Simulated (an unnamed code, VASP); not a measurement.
**Two plane-wave programs on Ca2Mg3C2**

```
Ca Mg C
1.0
     6.67422   -1.78587    0.04809
     6.67422    1.78587    0.04809
    -0.05469    0.00000    6.31494
Ca Mg C
2 3 2
Direct
  0.62247 0.62247 0.37391
  0.37753 0.37753 0.62609
  0.32086 0.32086 0.13690
  0.67914 0.67914 0.86310
  0.00000 0.00000 0.00000
  0.01531 0.01531 0.59830
  0.98469 0.98469 0.40170
```

Change from the starting cell: species swapped into the Y2Al3Si2 type (C2/m, No. 12).

Alike in both runs: functional PBE; k mesh 10 × 10 × 6; occupations gaussian, width 0.1 eV; no spin polarisation.

The unnamed code relaxed the structure, and its values are those at the end. VASP's run is a single point on that final structure, the one shown.

```csv
,VASP,unnamed code
version,VASP 6.6.1,unnamed code
potentials or method,"VASP PAW PBE potentials, release 64 (Ca_sv, Mg, C)","scalar-relativistic, plane waves, PAW"
plane-wave cutoff (eV),520,420
valence electrons in the cell,34,58
```

```tsv
	VASP	unnamed code	unnamed code less VASP
gap on the k mesh at the Fermi level (eV)	none	none	-
pressure (GPa)	0.1	0.0	-0.08
rms of the force components (eV/Å)	0.031	0.003	-0.0286
```

A gap of «none» marks a metal or a gap that the smearing closes. VASP's potentials hold 34 valence electrons a cell and the unnamed code's 58, so a difference there can come from the potentials and not from the codes.

Time and hardware:

|  | unnamed code | VASP |
| --- | --- | --- |
| wall time | 269 s | not given |
| run on | 1 thread | 1 core |
| processor | Arm Neoverse V2 | virtual AMD Turin |
| launch command | `dft run input.yaml --threads 1 --pin off --max-ram 2560MiB --backend cpu --events-out ev --progress --plain --runs-dir out` | `mpirun -np 1 vasp_std > vasp.out` |

Each time is that of a single run on a host shared with other jobs, which can slow it. The unnamed code's time covers its whole relaxation, of 7 steps. The unnamed code was a development build. These times show the scale of the cost.
